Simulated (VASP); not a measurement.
A run of VASP 6.6.1 is set up as follows.

File INCAR:

```
SYSTEM = Yb
PREC = Accurate
ENCUT = 520
EDIFF = 1E-6
ISMEAR = -1
SIGMA = 0.1
LREAL = .False.
LASPH = .True.
NELM = 80
ALGO = Normal
ISIF = 2
LWAVE = .False.
LCHARG = .False.
GGA = PE
NBANDS = 31
```

The input KPOINTS:

```
Automatic mesh
0
Gamma
  13 13 7
  0 0 0
```

Contents of POSCAR:

```
Yb
1.0
    3.2994191108      0.0000000000      0.0000000000
   -1.6497095554      2.8573807677      0.0000000000
    0.0000000000      0.0000000000      5.4074331820
Yb
2
Direct
    0.3333333333      0.6666666667      0.2500000000
    0.6666666667      0.3333333333      0.7500000000
```

Potentials or basis: VASP PAW PBE potentials, release 64 (Yb).

The run is started by

```sh
$ cat potpaw_PBE.64/Yb/POTCAR > POTCAR
$ mpirun -np 1 vasp_std > vasp.out
```

Estimate the band gap on the k mesh.

zero (bands 24 and 25 overlap by 0.36 eV).

Predict the pressure.

33.3 GPa.

Stress tensor (GPa, compression positive):
```
33.18  0.00  0.00
 0.00 33.18  0.00
 0.00  0.00 33.68
```

Caveat: the cell stands under pressure; spin-orbit coupling is left out, which moves the levels of the heavy elements. Spin polarisation is off, so any magnetic state and its effect on volume and gap are missing.

Timing: the PBE single point behind this (2 atoms in its input) needed 3.4 min of wall time on one MPI rank of Intel Xeon 6975P-C (Granite Rapids). The host was shared with other jobs.
